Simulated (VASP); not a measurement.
A run of VASP 6.6.1 is set up as follows.

The input INCAR:

```
  PREC = Accurate
  ENCUT = 500
  EDIFF = 1E-6
  ISMEAR = 0
  SIGMA = 0.02
  LREAL = False
  LASPH = True
  NELM = 120
  ALGO = Normal
  ISIF = 2
  LWAVE = False
  LCHARG = False
  GGA = PE
  NBANDS = 15
  GGA_COMPAT = False
```

The input KPOINTS:

```
regular mesh
0
Gamma
  6 6 6
```

The input POSCAR:

```
KBr
1.0
    0.0000000000      3.2834000000      3.2834000000
    3.2834000000      0.0000000000      3.2834000000
    3.2834000000      3.2834000000      0.0000000000
K Br
1 1
Direct
    0.0000000000      0.0000000000      0.0000000000
    0.5000000000      0.5000000000      0.5000000000
```

Potentials or basis: VASP PAW PBE potentials, release 64 (K_sv, Br).

The run is started by

```sh
$ cat potpaw_PBE.64/K_sv/POTCAR potpaw_PBE.64/Br/POTCAR > POTCAR
$ mpirun -np 1 vasp_std > vasp.out
```

Predict the band gap on the k mesh.

4.47 eV.

Estimate the pressure.

1.0 GPa.

The PBE single point behind this (2 atoms in its input) needed 15 s of wall time on one MPI rank of Intel Xeon (Emerald Rapids). The host was shared with other jobs.
